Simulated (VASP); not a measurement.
Input of a VASP 6.6.1 run:

INCAR

```
PREC = Accurate ; ENCUT = 520
EDIFF = 1E-7 ; ISMEAR = 0
SIGMA = 0.1 ; LREAL = False
LASPH = True ; NELM = 150
ALGO = Normal ; ISIF = 2
LWAVE = False ; LCHARG = False
ISPIN = 2 ; MAGMOM = 0 0 0 0 1 1
LORBIT = 11 ; GGA = PE
NBANDS = 39
```

KPOINTS

```
regular mesh
0
Gamma
  6 6 6
```

The input POSCAR:

```
AlGa3N2
1.0
    2.3180369300      1.3383192500      5.1142179700
   -2.3180369300      1.3383192500      5.1142179700
    0.0000000000     -2.6766384900      5.1142179700
Al Ga N
1 3 2
Direct
    0.5000000000      0.5000000000      0.5000000000
    0.7410844900      0.7410844900      0.7410844900
    0.2589155100      0.2589155100      0.2589155100
    0.0000000000      0.0000000000      0.0000000000
    0.8716319500      0.8716319500      0.8716319500
    0.1283680500      0.1283680500      0.1283680500
```

Potentials or basis: VASP PAW PBE potentials, release 64 (Al, Ga_d, N).

The run is started by

```sh
$ cat potpaw_PBE.64/Al/POTCAR potpaw_PBE.64/Ga_d/POTCAR potpaw_PBE.64/N/POTCAR > POTCAR
$ mpirun -np 1 vasp_std > vasp.out
```

Problem. What does it give for the pressure?

Solution. -4.3 GPa.

Problem. Estimate the largest force.

Solution. 1.499 eV/Å.

Problem. What does it give for the band gap on the k mesh?

Solution. Zero (filled and empty bands overlap).

Problem. Estimate the net moment.

Solution. 0.00 μB per cell.

Stress tensor (GPa, compression positive):
```
-3.76  0.00  0.00
 0.00 -3.76  0.00
 0.00  0.00 -5.38
```

Caveat: the cell stands under tension; semilocal functionals underestimate gaps, and a narrow one can read as zero; forces of over 1 eV/Å act on the atoms, so gaps and moduli don't describe the material at rest.

Cost: the PBE single point behind this (6 atoms in its input) took 8.5 min (wall time) on one MPI rank of Intel Xeon Platinum 8259CL (Skylake/Cascade Lake). The host was shared, so the time is rough.
